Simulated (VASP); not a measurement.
A run of VASP 6.6.1:

File INCAR:

```
SYSTEM = HC12
PREC = Accurate
ENCUT = 520
EDIFF = 1E-6
ISMEAR = 0
SIGMA = 0.05
LREAL = .False.
LASPH = .True.
NELM = 80
ALGO = Normal
ISIF = 2
LWAVE = .False.
LCHARG = .False.
GGA = CA
NELECT = 48.0
NBANDS = 36
```

The input KPOINTS:

```
regular mesh
0
Gamma
  6 6 6
  0 0 0
```

Contents of POSCAR:

```
HC12
1.0
    1.7657489870     -3.5314979740     -1.7657489870
    3.5314979740     -1.7657489870      1.7657489870
   -1.7657489870     -3.5314979740      1.7657489870
C H
12 1
Direct
    0.2500000000      1.0000000000      0.2500000000
    0.0833333333      0.3333333333      0.7500000000
    0.9166666667      0.6666666667      0.2500000000
    0.7500000000      1.0000000000      0.7500000000
    0.5833333333      0.3333333333      0.2500000000
    0.4166666667      0.6666666667      0.7500000000
    0.9583333333      0.3333333333      0.1250000000
    0.7916666667      0.6666666667      0.6250000000
    0.6250000000      1.0000000000      0.1250000000
    0.4583333333      0.3333333333      0.6250000000
    0.2916666667      0.6666666667      0.1250000000
    0.1250000000      1.0000000000      0.6250000000
    1.1527777778      0.3611111111      0.2916666667
```

Potentials or basis: VASP PAW LDA potentials, release 64 (C, H).

The run is started by

```sh
$ cat potpaw_LDA.64/C/POTCAR potpaw_LDA.64/H/POTCAR > POTCAR
$ mpirun -np 1 vasp_std > vasp.out
```

Hardware: 1 thread of Intel(R) Xeon(R) 6975P-C (Granite Rapids), on a shared host.

Problem. How long does it take, and how much memory?

Solution. It took 96 s on 1 thread of Intel(R) Xeon(R) 6975P-C (Granite Rapids), on a shared host, peak memory 0.27 GiB. Counts: scf iterations 13, k points 112.
